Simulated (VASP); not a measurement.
# ZrSi15C15 (a cell with a defect) in VASP: notebook

Runs on ZrSi15C15 (a cell with a defect). Level: PBE. Tasks: single point.

Program: VASP 6.6.1. These are calculated values, not measurements. Logs are shortened: lines on timing, memory, paths and dates and some standing lists are left out, and cuts for length are marked.

## Step 1: The cell of the first run

The cell holds a defect, 31 atoms: a = 7.586 Å, b = 7.586 Å, c = 7.586 Å, α = 109.47°, β = 109.47°, γ = 109.47°.

## Step 2: Single point, PBE

INCAR reads:

```
  ALGO = Normal
  EDIFF = 1E-6
  ENCUT = 520
  GGA = PE
  GGA_COMPAT = F
  ISIF = 2
  ISMEAR = -1
  LASPH = T
  LCHARG = F
  LREAL = Auto
  LWAVE = F
  NBANDS = 87
  NELECT = 130.0
  NELM = 120
  PREC = Accurate
  SIGMA = 0.01
```

KPOINTS reads:

```
k-points
0
Gamma
  1 1 1
```

POSCAR reads:

```
ZrSi15C15
1.0
   -4.3797050000      4.3797050000     -4.3797050000
    4.3797050000      4.3797050000      4.3797050000
    4.3797050000     -4.3797050000     -4.3797050000
Si Zr C
15 1 15
Direct
   -0.0040416626     -0.0045914802      0.7304744419
    0.0002504043      0.2515723174      0.5027791751
    0.0002477346      0.5023110466      0.2520365035
   -0.0040362437      0.7300062765     -0.0041210183
    0.2521270704     -0.0003078160      0.5027868977
    0.2521243600      0.5023134018      0.0001616335
    0.2484518150      0.7479889379      0.7484564514
    0.5028748371     -0.0003049076      0.2520394317
    0.5028707634      0.2515727520      0.0001640529
    0.5038151735      0.5032606424      0.7551119090
    0.5038078475      0.7546365844      0.5037213715
    0.7305737497     -0.0045929959     -0.0041276612
    0.7485393170      0.2478937063      0.7484520158
    0.7552012470      0.5032624201      0.5037295593
    0.7485430270      0.7479885679      0.2483628923
    0.2204699139      0.2199006054      0.2203790061
   -0.0019705741      0.2520903270      0.7547725044
    0.0017661396      0.5007508442      0.5012156738
   -0.0019677770      0.7543101901      0.2525592062
    0.2526399626     -0.0025233311      0.7547805540
    0.2526735093      0.2521157114      0.5172032893
    0.2526622493      0.5167213952      0.2525760783
    0.2526449436      0.7543132769     -0.0020541747
    0.5012995869      0.0012045531      0.5012124275
    0.5172979969      0.2521198621      0.2525876648
    0.5013022758      0.5007495279      0.0016765185
    0.5006822341      0.7499529542      0.7504199086
    0.7548661621     -0.0025239426      0.2525545712
    0.7548616528      0.2520883754     -0.0020598687
    0.7505095781      0.5001301958      0.7504237969
    0.7505069775      0.7499547532      0.5005953351
```

Potentials or basis: VASP PAW PBE potentials, release 64 (Si, Zr_sv, C).

Started as:

```sh
cat potpaw_PBE.64/Si/POTCAR potpaw_PBE.64/Zr_sv/POTCAR potpaw_PBE.64/C/POTCAR > POTCAR
mpirun -np 1 vasp_gam > vasp.out
```

OUTCAR:

```text
EDIFF = 1E-6
   ENCUT = 520
   GGA = PE
   ISIF = 2
   ISMEAR = -1
   LASPH = T
   LREAL = Auto
   NELECT = 130.0
   NELM = 120
   PREC = Accurate

 ion  position               nearest neighbor table
   1  0.996  0.995  0.730-  31 1.83  20 1.89  17 1.89  15 2.99   5 3.00   2 3.00  16 3.04  14 3.05
                            11 3.05  13 3.10   7 3.10   6 3.14   9 3.14
   2  0.000  0.252  0.503-  21 1.88  18 1.89  28 1.90  17 1.92   1 3.00   7 3.07  14 3.08   8 3.08
                             6 3.08  13 3.08   3 3.11  10 3.12  15 3.12   5 3.12  16 3.12  12 3.14
   3  0.000  0.502  0.252-  22 1.88  18 1.89  29 1.90  19 1.92   4 3.00   7 3.07  14 3.08   9 3.08
                             5 3.08  15 3.08   2 3.11  11 3.12  13 3.12   6 3.12  16 3.12  12 3.14
   4  0.996  0.730  0.996-  30 1.83  19 1.89  23 1.89  13 2.99   3 3.00   6 3.00  16 3.04  10 3.05
                            14 3.05  15 3.10   7 3.10   5 3.14   8 3.14
   5  0.252  1.000  0.503-  21 1.88  24 1.89  19 1.90  20 1.92   1 3.00  13 3.07  11 3.08   7 3.08
                             9 3.08   3 3.08   8 3.11  10 3.12  15 3.12   2 3.12  16 3.12   4 3.14
   6  0.252  0.502  0.000-  22 1.88  26 1.89  17 1.90  23 1.92   4 3.00  15 3.07  10 3.08   8 3.08
                             7 3.08   2 3.08   9 3.11  11 3.12  13 3.12   3 3.12  16 3.12   1 3.14
   7  0.248  0.748  0.748-  23 1.87  20 1.87  18 1.87  27 1.90  12 2.99  14 3.06   2 3.07   3 3.07
                             5 3.08   6 3.08  11 3.10  10 3.10   4 3.10   1 3.10   8 3.12   9 3.12
   8  0.503  1.000  0.252-  25 1.88  24 1.89  23 1.90  28 1.92  12 3.00  13 3.07  11 3.08   2 3.08
                            15 3.08   6 3.08   5 3.11  14 3.12   7 3.12   9 3.12  16 3.12   4 3.14
   9  0.503  0.252  0.000-  25 1.88  26 1.89  20 1.90  29 1.92  12 3.00  15 3.07  10 3.08   3 3.08
                             5 3.08  13 3.08   6 3.11  14 3.12   7 3.12   8 3.12  16 3.12   1 3.14
  10  0.504  0.503  0.755-  21 1.87  26 1.88  30 1.89  27 1.89  12 3.05   4 3.05  15 3.06   9 3.08
                             6 3.08  13 3.10   7 3.10  11 3.11  14 3.11   2 3.12   5 3.12  16 3.32
  11  0.504  0.755  0.504-  22 1.87  24 1.88  27 1.89  31 1.89  12 3.05   1 3.05  13 3.06   5 3.08
                             8 3.08   7 3.10  15 3.10  10 3.11  14 3.11   6 3.12   3 3.12  16 3.32
  12  0.731  0.995  0.996-  27 1.83  28 1.89  29 1.89   7 2.99   8 3.00   9 3.00  16 3.04  10 3.05
                            11 3.05  13 3.10  15 3.10   3 3.14   2 3.14
  13  0.749  0.248  0.748-  29 1.87  17 1.87  24 1.87  30 1.90   4 2.99  11 3.06   5 3.07   8 3.07
                             9 3.08   2 3.08  10 3.10  14 3.10   1 3.10  12 3.10   3 3.12   6 3.12
  14  0.755  0.503  0.504-  25 1.87  18 1.88  31 1.89  30 1.89   1 3.05   4 3.05   7 3.06   2 3.08
                             3 3.08  13 3.10  15 3.10  11 3.11  10 3.11   9 3.12   8 3.12  16 3.31
  15  0.749  0.748  0.248-  28 1.87  19 1.87  26 1.87  31 1.90   1 2.99  10 3.06   9 3.07   6 3.07
                             8 3.08   3 3.08  14 3.10  11 3.10   4 3.10  12 3.10   2 3.12   5 3.12
  16  0.220  0.220  0.220-  21 2.10  25 2.10  22 2.10   4 3.04  12 3.04   1 3.04   8 3.12   9 3.12
                             5 3.12   2 3.12   6 3.12   3 3.12  14 3.31  10 3.32  11 3.32
  17  0.998  0.252  0.755-  13 1.87   1 1.89   6 1.90   2 1.92
  18  0.002  0.501  0.501-   7 1.87  14 1.88   3 1.89   2 1.89
  19  0.998  0.754  0.253-  15 1.87   4 1.89   5 1.90   3 1.92
  20  0.253  0.997  0.755-   7 1.87   1 1.89   9 1.90   5 1.92
  21  0.253  0.252  0.517-  10 1.87   2 1.88   5 1.88  16 2.10
  22  0.253  0.517  0.253-  11 1.87   3 1.88   6 1.88  16 2.10
  23  0.253  0.754  0.998-   7 1.87   4 1.89   8 1.90   6 1.92
  24  0.501  0.001  0.501-  13 1.87  11 1.88   5 1.89   8 1.89
  25  0.517  0.252  0.253-  14 1.87   9 1.88   8 1.88  16 2.10
  26  0.501  0.501  0.002-  15 1.87  10 1.88   6 1.89   9 1.89
  27  0.501  0.750  0.750-  12 1.83  10 1.89  11 1.89   7 1.90
  28  0.755  0.997  0.253-  15 1.87  12 1.89   2 1.90   8 1.92
[... 46 lines left out ...]
   POTIM  = 0.5000    time-step for ionic-motion
   TEBEG  =    0.0;   TEEND  =   0.0 temperature during run
   PSTRESS=    0.0 pullay stress
   NELECT =     130.0000    total number of electrons
   NUPDOWN=      -1.0000    fix difference up-down
   EMIN   =  10.00;   EMAX   =-10.00  energy-range for DOS
   EFERMI =   0.00;   METHOD = LEGACY
   ISMEAR =    -1;   SIGMA  =   0.01  broadening in eV -4-tet -1-fermi 0-gaus
   EFERMI_NEDOS =   21; number of points for ismear=-14 and -15
   IALGO  =     38    algorithm
   IMIX   =      4    mixing-type and parameters
     AMIX     =   0.40;   BMIX     =  1.00
     AMIX_MAG =   1.60;   BMIX_MAG =  1.00
  volume/ion in A,a.u.               =      10.84        73.15
  Fermi-wavevector in a.u.,A,eV,Ry     =   1.192864  2.254187 19.360078  1.422926
  Thomas-Fermi vector in A             =   2.328892
   LORBIT       =      0    0 simple, 1 ext, 2 COOP (PROOUT), +10 PAW based schemes
   GGA     = PE    functional components
   LHFCALC =     F    Hartree Fock is set to
   AEXX    =    0.0000 exact exchange contribution
   IVDW    =     0    specifies the selected vdW correction
   LEPSILON=     F    determine dielectric tensor
   LRPA    =     F    only Hartree local field effects (RPA)
 non-spin polarized calculation
  energy-cutoff  :      520.00
  volume of cell :      336.04
 maximum number of plane-waves:      4475
   NGX = 29   NGY = 29   NGZ = 29

 number of electron     129.9999996 magnetization

 Free energy of the ion-electron system (eV)
  ---------------------------------------------------
  ext. energy  EPLUGINS =         0.00000000
  ---------------------------------------------------
  free energy    TOTEN  =      -246.85775216 eV

  energy without entropy =     -246.85775216  energy(sigma->0) =     -246.85775216

 E-fermi :   8.1232     XC(G=0): -11.2155

 val. band max:        7.8566223259   @ k =   0.0000   0.0000   0.0000
 cond. band min:       9.2408098896   @ k =   0.0000   0.0000   0.0000
 fundamental gap:      1.3841875637
 Fermi energy:         8.1232491591

 k-point     1 :       0.0000    0.0000    0.0000
  band No.  band energies     occupation
      1     -40.0398      2.00000
      2     -18.2534      2.00000
      3     -18.2312      2.00000
      4     -18.2311      2.00000
      5      -7.0627      2.00000
      6      -4.4118      2.00000
[... 69 lines left out ...]
     76      12.8340      0.00000
     77      13.0694      0.00000
 [bands above 77 left out]

------------------------ aborting loop because EDIFF is reached ----------------------------------------

  FORCE on cell =-STRESS in cart. coord.  units (eV):
  Direction    XX          YY          ZZ          XY          YZ          ZX
  --------------------------------------------------------------------------------------
  -------------------------------------------------------------------------------------
  Total      -13.2466922    -13.2466922    -13.2385232      1.9545930     -1.9566939     -1.9566922
  in kB      -63.1572862    -63.1572862    -63.1183379      9.3190651     -9.3290818     -9.3290738
  external PRESSURE =     -63.1443034 kB  Pullay stress =       0.0000000 kB

 VOLUME and BASIS-vectors are now :
 -----------------------------------------------------------------------------
  energy-cutoff  :      520.00
  volume of cell :      336.04
      direct lattice vectors                 reciprocal lattice vectors
    -4.379705000  4.379705000 -4.379705000     0.000000000  0.114162940 -0.114162940
     4.379705000  4.379705000  4.379705000     0.114162940  0.114162940  0.000000000
     4.379705000 -4.379705000 -4.379705000     0.114162940  0.000000000 -0.114162940

 POSITION                                       TOTAL-FORCE (eV/Angst)
 -----------------------------------------------------------------------------------
      3.19685      5.52234     -3.20167        -0.001179      0.008803      0.001228
      3.30274     -1.09912     -1.10131        -0.009888     -0.000744     -0.000871
      3.30273      1.09721      1.09504        -0.009365      0.002630      0.001863
      3.19684      3.19758     -5.52647        -0.000854     -0.000854     -0.007584
      5.47617      3.28054      1.07206         0.002525     -0.000207      0.009841
      1.09646      3.30351      1.09505         0.002630     -0.009365      0.001863
[... 23 lines left out ...]
      2.19005      2.19080     -4.38322        -0.000557     -0.000557      0.002637
      2.19004      4.37912     -2.19488        -0.000495     -0.011167     -0.004780
 -----------------------------------------------------------------------------------
    total drift:                               -0.073853      0.063579     -0.013772

  FREE ENERGIE OF THE ION-ELECTRON SYSTEM (eV)
  ---------------------------------------------------
  free  energy   TOTEN  =      -246.8577521649 eV

  energy  without entropy=     -246.8577521649  energy(sigma->0) =     -246.85775216
```

Run time: 78 s. Hardware: 1 thread of AMD EPYC 7R43 (Zen 3), shared host; peak memory 0.36 GiB.

Results:

| Item | Value |
| --- | --- |
| Free energy | -246.8578 eV |
| Largest force | 0.034 eV/Å |

Forces in eV/Å, atoms in the order of the input:
```
Si  -0.001  0.009  0.001
Si  -0.010 -0.001 -0.001
Si  -0.009  0.003  0.002
Si  -0.001 -0.001 -0.008
Si   0.003  0.000  0.010
Si   0.003 -0.009  0.002
Si   0.002  0.004 -0.001
Si   0.000  0.003  0.010
Si  -0.001 -0.010 -0.001
Si  -0.002  0.002  0.004
Si  -0.003 -0.003  0.000
Si   0.009 -0.001  0.001
Si   0.004  0.004  0.000
Si   0.002 -0.002  0.004
Si   0.004  0.002 -0.001
Zr  -0.019 -0.019  0.021
C   -0.002  0.009  0.003
C    0.004  0.006 -0.012
C   -0.006 -0.002 -0.006
C   -0.002  0.006  0.006
C    0.018 -0.020 -0.014
C    0.018  0.018  0.020
C   -0.002 -0.006 -0.006
C    0.005  0.005 -0.009
C   -0.020  0.018 -0.014
C    0.006  0.004 -0.012
C   -0.011  0.000 -0.005
C    0.006 -0.002  0.006
C    0.009 -0.002  0.003
C   -0.001 -0.001  0.003
C    0.000 -0.011 -0.005
```

Levels at points of the mesh, in eV from the Fermi level:
```csv
k point,band 63,band 64,band 65,band 66,band 67,band 68
"(0.00, 0.00, 0.00)",-0.48,-0.48,-0.27,1.12,1.52,1.52
```

Caveat: the k points lie up to 1.01 Å⁻¹ apart; the cell carries a net charge on a neutralising background, which shifts energy and pressure; the cell is charged against a uniform background, so pressure and absolute levels hang on convention.

## Step 3: Single point, PBE

INCAR reads:

```
SYSTEM = ZrSi15C15
PREC = Accurate
ENCUT = 520
EDIFF = 1E-6
ISMEAR = -1
SIGMA = 0.01
LREAL = Auto
LASPH = .True.
NELM = 120
ALGO = Normal
ISIF = 2
LWAVE = .False.
LCHARG = .False.
GGA = PE
NELECT = 130.0
NBANDS = 87
GGA_COMPAT = .False.
```

KPOINTS reads:

```
Automatic mesh
0
Gamma
  1 1 1
  0 0 0
```

POSCAR reads:

```
ZrSi15C15
1.0
   -4.3797050000      4.3797050000     -4.3797050000
    4.3797050000      4.3797050000      4.3797050000
    4.3797050000     -4.3797050000     -4.3797050000
Si Zr C
15 1 15
Direct
   -0.0015115480     -0.0016097701      0.7441830822
   -0.0154982895      0.2497731588      0.5033814960
   -0.0020054802      0.5005458131      0.2472310864
   -0.0009159569      0.7471163081     -0.0035478819
    0.2498538648     -0.0156243194      0.5033667454
    0.2498657194      0.5011580295     -0.0044463733
    0.2498683300      0.7496986077      0.7508367068
    0.5006558084     -0.0020941870      0.2472387899
    0.5012528219      0.2497665524     -0.0044478793
    0.5152724293      0.5151608479      0.7687759544
    0.5017380841      0.7524281007      0.4991058138
    0.7472200436     -0.0010185851     -0.0035455974
    0.7497949402      0.2497649754      0.7508343645
    0.7525270393      0.5016420932      0.4991052361
    0.7499406377      0.7498421773      0.2509156520
    0.2498890700      0.2497904983      0.2789096010
    0.0000484403      0.2497699583      0.7488511091
    0.0067161088      0.5043789540      0.5013150325
   -0.0047534966      0.7519879118      0.2466942806
    0.2498653047     -0.0000523822      0.7488461689
   -0.0147693975     -0.0148737330     -0.0179203200
    0.2498656529      0.5144188335      0.2467022381
    0.2498698749      0.7502350610     -0.0018964861
    0.5044713241      0.0066168498      0.5013133125
    0.5145218609      0.2497728492      0.2467069058
    0.4996873907      0.4995892936     -0.0013258293
    0.4930137918      0.7475231606      0.7444578594
    0.7521057459     -0.0048450070      0.2467031442
    0.7503260904      0.2497618936     -0.0019034331
    0.7476395316      0.4929185932      0.7444636385
    0.7494123573      0.7493161234      0.4976525048
```

Potentials or basis: VASP PAW PBE potentials, release 64 (Si, Zr_sv, C).

Started as:

```sh
cat potpaw_PBE.64/Si/POTCAR potpaw_PBE.64/Zr_sv/POTCAR potpaw_PBE.64/C/POTCAR > POTCAR
mpirun -np 1 vasp_gam > vasp.out
```

Wall time 88 s (1 thread of AMD EPYC 7R43 (Zen 3), shared host); peak memory 0.36 GiB.

It converged, with:

* Free energy: -246.8577 eV
* Largest force: 0.029 eV/Å

Forces on the atoms (eV/Å):
```
Si   0.002  0.002 -0.002
Si   0.001 -0.003  0.009
Si  -0.001  0.000 -0.010
Si   0.010  0.002  0.000
Si  -0.008 -0.002 -0.002
Si  -0.001 -0.002 -0.003
Si  -0.002  0.000  0.000
Si   0.010  0.000  0.001
Si   0.003 -0.001  0.001
Si   0.003  0.008 -0.001
Si  -0.002 -0.010  0.000
Si   0.000  0.001 -0.009
Si   0.000  0.000  0.002
Si   0.000 -0.009  0.001
Si   0.000  0.003  0.000
Zr   0.017 -0.017 -0.016
C   -0.009  0.007 -0.002
C    0.004 -0.004  0.006
C   -0.002 -0.002 -0.005
C    0.001  0.006  0.008
C   -0.014 -0.022  0.014
C    0.021  0.014  0.013
C   -0.007  0.007  0.006
C   -0.004 -0.004 -0.003
C   -0.014  0.013 -0.022
C   -0.009 -0.003  0.008
C    0.005  0.005 -0.004
C    0.004 -0.004  0.002
C   -0.005  0.005  0.006
C    0.004  0.004 -0.004
C   -0.006  0.007  0.006
```

Levels at points of the mesh, in eV from the Fermi level:
```tsv
k point	band 62	band 63	band 64	band 65	band 66	band 67	band 68	band 69
(0.00, 0.00, 0.00)	-1.06	-0.48	-0.48	-0.27	1.12	1.52	1.52	1.78
```

Caveat: the k points lie up to 1.01 Å⁻¹ apart; the cell carries a net charge on a neutralising background, which shifts energy and pressure; the cell is charged against a uniform background, so pressure and absolute levels hang on convention.

## Step 4: Single point, PBE

INCAR reads:

```
PREC = Accurate ; ENCUT = 520
EDIFF = 1E-6 ; ISMEAR = -1
SIGMA = 0.01 ; LREAL = Auto
LASPH = T ; NELM = 120
ALGO = Normal ; ISIF = 2
LWAVE = F ; LCHARG = F
GGA = PE ; NELECT = 130.0
NBANDS = 87 ; GGA_COMPAT = F
```

KPOINTS reads:

```
regular mesh
0
Gamma
  1 1 1
```

POSCAR reads:

```
ZrSi15C15
1.0
   -4.3797050000      4.3797050000     -4.3797050000
    4.3797050000      4.3797050000      4.3797050000
    4.3797050000     -4.3797050000     -4.3797050000
Si Zr C
15 1 15
Direct
   -0.0040415964     -0.0045914051      0.7304745411
    0.0002504735      0.2515723091      0.5027791826
    0.0002477336      0.5023111146      0.2520364956
   -0.0040363449      0.7300062447     -0.0041210538
    0.2521271410     -0.0003077833      0.5027869457
    0.2521244011      0.5023133978      0.0001616547
    0.2484517793      0.7479889627      0.7484564600
    0.5028748512     -0.0003049292      0.2520393497
    0.5028708555      0.2515727657      0.0001640521
    0.5038152113      0.5032607219      0.7551119311
    0.5038077907      0.7546365566      0.5037213694
    0.7305737487     -0.0045930034     -0.0041275611
    0.7485393423      0.2478937508      0.7484520076
    0.7552013206      0.5032624343      0.5037295891
    0.7485431096      0.7479886202      0.2483629605
    0.2204698718      0.2199006554      0.2203789981
   -0.0019705665      0.2520903805      0.7547725246
    0.0017661007      0.5007508497      0.5012157212
   -0.0019678266      0.7543101647      0.2525591335
    0.2526399609     -0.0025233435      0.7547805160
    0.2526735248      0.2521157247      0.5172033276
    0.2526623368      0.5167214459      0.2525761438
    0.2526449841      0.7543133613     -0.0020541338
    0.5012995167      0.0012045332      0.5012124104
    0.5172979687      0.2521198346      0.2525875601
    0.5013023708      0.5007495939      0.0016765969
    0.5006822377      0.7499529078      0.7504199484
    0.7548661382     -0.0025240284      0.2525545670
    0.7548616859      0.2520884397     -0.0020598419
    0.7505095663      0.5001301458      0.7504238299
    0.7505070547      0.7499547344      0.5005953597
```

Started as:

```sh
cat potpaw_PBE.64/Si/POTCAR potpaw_PBE.64/Zr_sv/POTCAR potpaw_PBE.64/C/POTCAR > POTCAR
mpirun -np 1 vasp_gam > vasp.out
```

Run time: 83 s. Hardware: 1 thread of AMD EPYC 7R43 (Zen 3), shared host; peak memory 0.36 GiB.

Results (log left out):

```yaml
Free_energy: -246.8578 eV
Largest_force: 0.034 eV/Å
```

Forces on the atoms (eV/Å):
```
Si  -0.001  0.009  0.001
Si  -0.010 -0.001 -0.001
Si  -0.009  0.003  0.002
Si  -0.001 -0.001 -0.008
Si   0.003  0.000  0.010
Si   0.003 -0.009  0.002
Si   0.002  0.004 -0.001
Si   0.000  0.003  0.010
Si  -0.001 -0.010 -0.001
Si  -0.002  0.001  0.004
Si  -0.003 -0.003  0.000
Si   0.009 -0.001  0.001
Si   0.004  0.004  0.000
Si   0.001 -0.002  0.004
Si   0.004  0.002 -0.001
Zr  -0.019 -0.019  0.021
C   -0.002  0.009  0.003
C    0.004  0.006 -0.012
C   -0.006 -0.002 -0.006
C   -0.002  0.006  0.006
C    0.018 -0.020 -0.014
C    0.018  0.018  0.020
C   -0.002 -0.006 -0.006
C    0.005  0.005 -0.009
C   -0.020  0.018 -0.014
C    0.006  0.004 -0.012
C   -0.011  0.000 -0.005
C    0.006 -0.002  0.006
C    0.009 -0.002  0.003
C   -0.001 -0.001  0.003
C    0.000 -0.011 -0.005
```

Levels at points of the mesh, in eV from the Fermi level:
```csv
k point,band 63,band 64,band 65,band 66,band 67,band 68
"(0.00, 0.00, 0.00)",-0.48,-0.48,-0.27,1.12,1.52,1.52
```

Caveat: the k points lie up to 1.01 Å⁻¹ apart; the cell carries a net charge on a neutralising background, which shifts energy and pressure; the cell is charged against a uniform background, so pressure and absolute levels hang on convention.
